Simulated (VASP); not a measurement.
Input of a VASP 6.6.1 run:

The input INCAR:

```
ALGO = Normal
EDIFF = 1E-7
EFERMI = MIDGAP
ENCUT = 370
GGA = PE
GGA_COMPAT = False
ISIF = 2
ISMEAR = 0
ISYM = 0
LASPH = True
LCHARG = False
LREAL = False
LWAVE = False
NELM = 120
PREC = Accurate
SIGMA = 0.03
```

The input KPOINTS:

```
k-points
0
Gamma
  2 2 1
```

Contents of POSCAR:

```
ZrSe2
1.0
    7.5960000000      0.0000000000      0.0000000000
   -3.7980000000      6.5783289672      0.0000000000
    0.0000000000      0.0000000000     12.3840000000
Zr Se
8 16
Direct
    0.0105550000     -0.0011690000      0.0048100000
   -0.0043940000      0.0038070000      0.5024130000
   -0.0026100000      0.4920860000      0.0008150000
   -0.0008740000      0.5035190000      0.5012050000
    0.5040870000      0.0032010000      0.0013810000
    0.4979350000      0.0014270000      0.5013950000
    0.5083650000      0.5032650000      0.0031890000
    0.4984060000      0.5012000000      0.4986110000
    0.3317980000      0.1658870000      0.3722950000
    0.3338410000      0.1665390000      0.8743820000
    0.3368820000      0.6718760000      0.3751490000
    0.3335940000      0.6714980000      0.8716180000
    0.8333780000      0.1628640000      0.3749260000
    0.8334720000      0.1635180000      0.8793690000
    0.8244690000      0.6671410000      0.3791200000
    0.8311860000      0.6678680000      0.8675920000
    0.1602210000      0.3300290000      0.1239520000
    0.1729250000      0.3395760000      0.6226350000
    0.1672090000      0.8316540000      0.1214760000
    0.1634070000      0.8369610000      0.6303020000
    0.6648040000      0.3346340000      0.1289360000
    0.6704850000      0.3336500000      0.6263050000
    0.6558970000      0.8260060000      0.1287150000
    0.6644100000      0.8423300000      0.6242010000
```

Potentials or basis: VASP PAW PBE potentials, release 64 (Zr_sv, Se).

Command:

```bash
$ cat potpaw_PBE.64/Zr_sv/POTCAR potpaw_PBE.64/Se/POTCAR > POTCAR
$ mpirun -np 8 vasp_std > vasp.out
```

(1) What does it give for the pressure?

(2) Predict the band gap on the k mesh.

(3) What does it give for the largest force?

Answers

(1) 2.1 GPa.

(2) 0.31 eV.

(3) 0.872 eV/Å.

Caveat: the k points lie up to 0.51 Å⁻¹ apart; the cell differs from its parent crystal (atoms moved at random); an odd mesh through Γ misses points on the zone boundary, where band edges can lie.

Timing: the PBE single point behind this (24 atoms in its input) took 30 s of wall time on 8 MPI ranks of Intel Xeon 6975P-C (Granite Rapids). The host was shared, so the time is rough.
